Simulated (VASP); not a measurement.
# V3MoSe8 (P-6m2) in VASP: single point with PBE

Aim: the single point of V3MoSe8 with PBE.

All numbers are computed with VASP 6.6.1; they aren't measurements. Logs are shortened: lines on timing, memory, paths and dates and some standing lists are left out, and cuts for length are marked.

**1. The cell of the first run**

The structure is hexagonal, space group P-6m2 (No. 187). Conventional cell: a = 3.405 Å, b = 3.405 Å, c = 28.452 Å, α = 90.00°, β = 90.00°, γ = 120.00°. Within 3.5 Å of V (site symmetry -6m2) lie 6 Se at 2.59 Å and 6 V at 3.40 Å. Within 3.5 Å of V (site symmetry 3m) lie 6 Se at 2.59 Å and 6 V at 3.40 Å. Mo (site symmetry -6m2) has 6 Se at 2.59 Å and 6 Mo at 3.40 Å within 3.5 Å. Within 3.5 Å of Se (site symmetry 3m) lie 3 Mo at 2.59 Å and 7 Se at 3.38 to 3.40 Å. Within 3.5 Å of Se (site symmetry 3m) lie 3 V at 2.59 Å and 7 Se at 3.38 to 3.40 Å. Within 3.5 Å of Se (site symmetry 3m) lie 3 V at 2.59 Å and 7 Se at 3.38 to 3.40 Å. Within 3.5 Å of Se (site symmetry 3m) lie 3 V at 2.59 Å and 7 Se at 3.38 to 3.40 Å.

**2. Single point, PBE, collinear spin, ferrimagnetic start**

The input, INCAR:

```
PREC = Accurate
ENCUT = 500
EDIFF = 1E-6
ISMEAR = 0
SIGMA = 0.1
LREAL = False
LASPH = True
NELM = 200
ALGO = Normal
ISIF = 2
LWAVE = False
LCHARG = False
ISPIN = 2
MAGMOM = 2 -2 -2 -1 0 0 0 0 0 0 0 0
LORBIT = 11
LMAXMIX = 4
GGA = PE
NBANDS = 66
GGA_COMPAT = False
```

The input, KPOINTS:

```
Automatic mesh
0
Gamma
  6 6 1
```

The input, POSCAR:

```
V3MoSe8
1.0
    3.4047972900      0.0000000000      0.0000000000
   -1.7023986400      2.9486409400      0.0000000000
    0.0000000000      0.0000000000     28.4518270900
V Mo Se
3 1 8
Direct
    0.0000000000      0.0000000000      0.5000000000
    0.0000000000      0.0000000000      0.2500000000
    0.0000000000      0.0000000000      0.7500000000
    0.0000000000      0.0000000000      0.0000000000
    0.3333333300      0.6666666700      0.0594751200
    0.3333333300      0.6666666700      0.5594751200
    0.6666666700      0.3333333300      0.1905248800
    0.6666666700      0.3333333300      0.6905248800
    0.6666666700      0.3333333300      0.3094751200
    0.6666666700      0.3333333300      0.8094751200
    0.3333333300      0.6666666700      0.9405248800
    0.3333333300      0.6666666700      0.4405248800
```

Potentials or basis: VASP PAW PBE potentials, release 64 (V_sv, Mo_sv, Se).

Run with:

```console
> cat potpaw_PBE.64/V_sv/POTCAR potpaw_PBE.64/Mo_sv/POTCAR potpaw_PBE.64/Se/POTCAR > POTCAR
> mpirun -np 1 vasp_std > vasp.out
```

OUTCAR:

```text
PREC = Accurate
   ENCUT = 500
   EDIFF = 1E-6
   ISMEAR = 0
   LREAL = False
   LASPH = True
   NELM = 200
   ISIF = 2
   ISPIN = 2
   LORBIT = 11
   GGA = PE

 ion  position               nearest neighbor table
   1  0.000  0.000  0.500-   6 2.59  12 2.59   6 2.59  12 2.59   6 2.59  12 2.59
   2  0.000  0.000  0.250-   7 2.59   9 2.59   7 2.59   9 2.59   7 2.59   9 2.59
   3  0.000  0.000  0.750-   8 2.59  10 2.59   8 2.59  10 2.59   8 2.59  10 2.59
   4  0.000  0.000  0.000-   5 2.59  11 2.59   5 2.59  11 2.59   5 2.59  11 2.59
   5  0.333  0.667  0.059-   4 2.59   4 2.59   4 2.59
   6  0.333  0.667  0.559-   1 2.59   1 2.59   1 2.59
   7  0.667  0.333  0.191-   2 2.59   2 2.59   2 2.59
   8  0.667  0.333  0.691-   3 2.59   3 2.59   3 2.59
   9  0.667  0.333  0.309-   2 2.59   2 2.59   2 2.59
  10  0.667  0.333  0.809-   3 2.59   3 2.59   3 2.59
  11  0.333  0.667  0.941-   4 2.59   4 2.59   4 2.59
  12  0.333  0.667  0.441-   1 2.59   1 2.59   1 2.59

  LATTYP: Found a hexagonal cell.
 ALAT       =     3.4047972900
 C/A-ratio  =     8.3563938369

  Lattice vectors:

 A1 = (   3.4047972900,   0.0000000000,   0.0000000000)
 A2 = (  -1.7023986400,   2.9486409400,   0.0000000000)
 A3 = (   0.0000000000,   0.0000000000,  28.4518270900)

Analysis of symmetry for initial positions (statically):
=====================================================================
 Subroutine PRICEL returns:
 Original cell was already a primitive cell.

 Routine SETGRP: Setting up the symmetry group for a
 hexagonal supercell.

 Subroutine GETGRP returns: Found 12 space group operations
 (whereof 12 operations were pure point group operations)
 out of a pool of 24 trial point group operations.

The static configuration has the point symmetry D_3h.

Analysis of symmetry for dynamics (positions and initial velocities):
=====================================================================
 Subroutine PRICEL returns:
 Original cell was already a primitive cell.

 Routine SETGRP: Setting up the symmetry group for a
 hexagonal supercell.

 Subroutine GETGRP returns: Found 12 space group operations
 (whereof 12 operations were pure point group operations)
 out of a pool of 24 trial point group operations.

The dynamic configuration has the point symmetry D_3h.

Analysis of structural, dynamic, and magnetic symmetry:
=====================================================================
 Subroutine PRICEL returns:
 Original cell was already a primitive cell.

 Routine SETGRP: Setting up the symmetry group for a
 hexagonal supercell.

 Subroutine GETGRP returns: Found 12 space group operations
 (whereof 12 operations were pure point group operations)
 out of a pool of 24 trial point group operations.

The overall configuration has the point symmetry D_3h.

 Subroutine INISYM returns: Found 12 space group operations
 (whereof 12 operations are pure point group operations),
 and found     1 'primitive' translations

----------------------------------------------------------------------------------------

                                     Primitive cell

  volume of cell :     285.6428

  direct lattice vectors                    reciprocal lattice vectors
     3.404797290  0.000000000  0.000000000     0.293703241  0.169569645  0.000000000
    -1.702398640  2.948640940  0.000000000     0.000000000  0.339139292  0.000000000
     0.000000000  0.000000000 28.451827090     0.000000000  0.000000000  0.035147128

  length of vectors
     3.404797290  3.404797281 28.451827090     0.339139291  0.339139292  0.035147128

  position of ions in fractional coordinates (direct lattice)
     0.000000000  0.000000000  0.500000000
     0.000000000  0.000000000  0.250000000
     0.000000000  0.000000000  0.750000000
     0.000000000  0.000000000  0.000000000
     0.333333330  0.666666670  0.059475120
     0.333333330  0.666666670  0.559475120
     0.666666670  0.333333330  0.190524880
[... 67 lines left out ...]
   ICHARG =      2    charge: 1-file 2-atom 10-const
   ISPIN  =      2    spin polarized calculation?
   LNONCOLLINEAR =      F non collinear calculations
   LSORBIT =      F    spin-orbit coupling
   LASPH  =      T    aspherical Exc in radial PAW
   ENCUT  =  500.0 eV  36.75 Ry    6.06 a.u.   6.21  6.21 51.87*2*pi/ulx,y,z
   NELM   =    200;   NELMIN=  2; NELMDL= -5     # of ELM steps
   EDIFF  = 0.1E-05   stopping-criterion for ELM
   LREAL  =      F    real-space projection
   EDIFFG = 0.1E-04   stopping-criterion for IOM
   NSW    =      0    number of steps for IOM
   IBRION =     -1    ionic relax: 0-MD 1-quasi-New 2-CG
   NFREE  =      0    steps in history (QN), initial steepest desc. (CG)
   ISIF   =      2    stress and relaxation
   ISYM   =      2    0-nonsym 1-usesym 2-fastsym
   POTIM  = 0.5000    time-step for ionic-motion
   TEBEG  =    0.0;   TEEND  =   0.0 temperature during run
   PSTRESS=    0.0 pullay stress
   NELECT =     101.0000    total number of electrons
   NUPDOWN=      -1.0000    fix difference up-down
   EMIN   =  10.00;   EMAX   =-10.00  energy-range for DOS
   EFERMI =   0.00;   METHOD = LEGACY
   ISMEAR =     0;   SIGMA  =   0.10  broadening in eV -4-tet -1-fermi 0-gaus
   EFERMI_NEDOS =   21; number of points for ismear=-14 and -15
   IALGO  =     38    algorithm
   IMIX   =      4    mixing-type and parameters
     AMIX     =   0.40;   BMIX     =  1.00
     AMIX_MAG =   1.60;   BMIX_MAG =  1.00
  volume/ion in A,a.u.               =      23.80       160.63
  Fermi-wavevector in a.u.,A,eV,Ry     =   1.157642  2.187626 18.233636  1.340134
  Thomas-Fermi vector in A             =   2.294251
   LORBIT       =     11    0 simple, 1 ext, 2 COOP (PROOUT), +10 PAW based schemes
   GGA     = PE    functional components
   LHFCALC =     F    Hartree Fock is set to
   AEXX    =    0.0000 exact exchange contribution
   IVDW    =     0    specifies the selected vdW correction
   LEPSILON=     F    determine dielectric tensor
   LRPA    =     F    only Hartree local field effects (RPA)
 spin polarized calculation
 Gauss-broadening in eV      SIGMA  =   0.10
  energy-cutoff  :      500.00
  volume of cell :      285.64
 maximum number of plane-waves:      7327
 NGX is ok and might be reduce to    28

 number of electron     100.9999976 magnetization      -0.9943953

 Free energy of the ion-electron system (eV)
  ---------------------------------------------------
  ext. energy  EPLUGINS =         0.00000000
  ---------------------------------------------------
  free energy    TOTEN  =       -73.80167161 eV

  energy without entropy =      -73.79970756  energy(sigma->0) =      -73.80068959

 E-fermi :   3.7823     XC(G=0):  -9.4920

 val. band max:        3.6901949573   @ k =   0.0000   0.0000   0.0000
 cond. band min:       3.9284865340   @ k =   0.5000  -0.0000   0.0000
 fundamental gap:      0.2382915766
 Fermi energy:         3.7823216854

 spin component 1

 k-point     1 :       0.0000    0.0000    0.0000
  band No.  band energies     occupation
      1     -61.2808      1.00000
      2     -60.2056      1.00000
      3     -60.2056      1.00000
      4     -57.2984      1.00000
      5     -35.1181      1.00000
      6     -35.1181      1.00000
[... 444 lines left out ...]
     61       6.0029      0.00000
     62       6.0897      0.00000
 Fermi energy:         3.7823216854

 spin component 2

 k-point     1 :       0.0000    0.0000    0.0000
  band No.  band energies     occupation
      1     -61.2976      1.00000
      2     -61.2976      1.00000
      3     -60.1870      1.00000
      4     -57.2976      1.00000
      5     -35.1350      1.00000
      6     -35.1350      1.00000
[... 444 lines left out ...]
     61       5.8314      0.00000
     62       6.0907      0.00000
 [bands above 62 left out]

------------------------ aborting loop because EDIFF is reached ----------------------------------------

  FORCE on cell =-STRESS in cart. coord.  units (eV):
  Direction    XX          YY          ZZ          XY          YZ          ZX
  --------------------------------------------------------------------------------------
  -------------------------------------------------------------------------------------
  Total       -8.9370518     -8.9370517    -15.2568107     -0.0000000      0.0000000      0.0000000
  in kB      -50.1281347    -50.1281344    -85.5758118     -0.0000001      0.0000000      0.0000000
  external PRESSURE =     -61.9440270 kB  Pullay stress =       0.0000000 kB

 VOLUME and BASIS-vectors are now :
 -----------------------------------------------------------------------------
  energy-cutoff  :      500.00
  volume of cell :      285.64
      direct lattice vectors                 reciprocal lattice vectors
     3.404797290  0.000000000  0.000000000     0.293703241  0.169569645  0.000000000
    -1.702398640  2.948640940  0.000000000     0.000000000  0.339139292  0.000000000
     0.000000000  0.000000000 28.451827090     0.000000000  0.000000000  0.035147128

 POSITION                                       TOTAL-FORCE (eV/Angst)
 -----------------------------------------------------------------------------------
      0.00000      0.00000     14.22591         0.000000     -0.000000     -0.000000
      0.00000      0.00000      7.11296         0.000000     -0.000000      0.002337
      0.00000      0.00000     21.33887         0.000000     -0.000000     -0.002337
      0.00000      0.00000      0.00000        -0.000000      0.000000     -0.000000
     -0.00000      1.96576      1.69218        -0.000000     -0.000000     -0.736995
     -0.00000      1.96576     15.91809         0.000000      0.000000     -1.288294
      1.70240      0.98288      5.42078         0.000000     -0.000000      1.292198
      1.70240      0.98288     19.64669         0.000000     -0.000000      1.288492
      1.70240      0.98288      8.80513        -0.000000     -0.000000     -1.288492
      1.70240      0.98288     23.03105         0.000000     -0.000000     -1.292198
     -0.00000      1.96576     26.75965        -0.000000     -0.000000      0.736995
     -0.00000      1.96576     12.53374         0.000000     -0.000000      1.288294
 -----------------------------------------------------------------------------------
    total drift:                               -0.000000      0.000000     -0.000000

  FREE ENERGIE OF THE ION-ELECTRON SYSTEM (eV)
  ---------------------------------------------------
  free  energy   TOTEN  =       -73.8016716132 eV

  energy  without entropy=      -73.7997075647  energy(sigma->0) =      -73.80068959

 total charge

# of ion       s       p       d       tot
------------------------------------------
    1        2.211   6.161   2.950  11.322
    2        2.211   6.161   2.950  11.322
    3        2.211   6.161   2.950  11.322
    4        2.255   6.155   3.835  12.244
    5        1.478   2.289   0.051   3.819
    6        1.481   2.275   0.035   3.792
    7        1.481   2.277   0.035   3.793
    8        1.481   2.275   0.035   3.792
    9        1.481   2.275   0.035   3.792
   10        1.481   2.277   0.035   3.793
   11        1.478   2.289   0.051   3.819
   12        1.481   2.275   0.035   3.792
--------------------------------------------------
tot         20.728  42.871  12.999  76.599

 magnetization (x)

# of ion       s       p       d       tot
------------------------------------------
    1        0.012   0.012   1.070   1.094
    2       -0.012  -0.012  -1.068  -1.092
    3       -0.012  -0.012  -1.068  -1.092
    4       -0.000   0.000   0.001   0.001
    5       -0.000  -0.000   0.000  -0.000
    6       -0.002  -0.101   0.004  -0.099
    7        0.002   0.101  -0.004   0.099
    8        0.002   0.101  -0.004   0.099
    9        0.002   0.101  -0.004   0.099
   10        0.002   0.101  -0.004   0.099
   11       -0.000  -0.000   0.000  -0.000
   12       -0.002  -0.101   0.004  -0.099
--------------------------------------------------
tot         -0.008   0.189  -1.073  -0.892
```

Wall time 19 min (1 thread of Intel Xeon 8259CL, shared host); peak memory 0.65 GiB.

Results:

```yaml
Free_energy: -73.8017 eV
Pressure: -6.2 GPa
Largest_force: 1.292 eV/Å
Band_gap_on_the_k_mesh: 0.24 eV (least direct gap 0.53 eV)
Net_moment: -0.99 μB per cell
Site_moments: V +1.09, -1.09 (each value once); Mo +0.00; Se -0.00, -0.10, +0.10 (each value once) μB
Valence_electrons_inside_the_program's_atomic_spheres: V 11.32; Mo 12.24; Se 3.82, 3.79 (each value once)
```

Forces on the atoms (eV/Å):
```
V    0.000  0.000  0.000
V    0.000  0.000  0.002
V    0.000  0.000 -0.002
Mo   0.000  0.000  0.000
Se   0.000  0.000 -0.737
Se   0.000  0.000 -1.288
Se   0.000  0.000  1.292
Se   0.000  0.000  1.288
Se   0.000  0.000 -1.288
Se   0.000  0.000 -1.292
Se   0.000  0.000  0.737
Se   0.000  0.000  1.288
```

Stress tensor (GPa, compression positive):
```
-5.01  0.00  0.00
 0.00 -5.01  0.00
 0.00  0.00 -8.56
```

Caveat: the cell stands under tension; this functional lacks dispersion, which binds layers or chains, so the pressure and a relaxed spacing across them are unreliable; forces of over 1 eV/Å act on the atoms, so gaps and moduli don't describe the material at rest. A k mesh can miss the band edges.
